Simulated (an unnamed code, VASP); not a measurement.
One calculation of AlNi2, two programs

```
Al Ni
1.0
     3.97867    0.00000    0.00000
    -1.98933    3.44563    0.00000
     0.00000    0.00000    4.90933
Al Ni
2 4
Direct
  0.33333 0.66667 0.18993
  0.66667 0.33333 0.81007
  0.33333 0.66667 0.68533
  0.66667 0.33333 0.31467
  0.00000 0.00000 0.50000
  0.00000 0.00000 0.00000
```

Alike in both runs: functional r2SCAN; k mesh 12 × 12 × 8; occupations gaussian, width 0.1 eV; no spin polarisation.

The unnamed code relaxed the structure, and its values are those at the end. VASP's run is a single point on that final structure, the one shown.

|  | VASP | unnamed code |
| --- | --- | --- |
| version | VASP 6.6.1 | unnamed code |
| potentials or method | VASP PAW PBE potentials, release 64 (Al, Ni) | scalar-relativistic, plane waves, PAW |
| plane-wave cutoff (eV) | 520 | 500 |
| valence electrons in the cell | 46 | 78 |

```tsv
	VASP	unnamed code	unnamed code less VASP
gap on the k mesh at the Fermi level (eV)	none	none	-
pressure (GPa)	0.0	0.0	-0.02
```

VASP's potentials were made for PBE, not for r2SCAN. A gap of «none» marks a metal or a gap that the smearing closes. VASP's potentials hold 46 valence electrons a cell and the unnamed code's 78, so a difference there can come from the potentials and not from the codes.

Cost of the runs:

- unnamed code: 32 s of wall time on 2 threads of an AMD EPYC 9R45 (Zen 5), started by `dft run input.yaml --threads 2 --pin off --max-ram 5120MiB --backend cpu --events-out ev --progress --plain --runs-dir out`.

Each time is that of a single run on a host shared with other jobs, which can slow it. The unnamed code's time covers its whole relaxation, of 4 steps. The unnamed code was a development build.
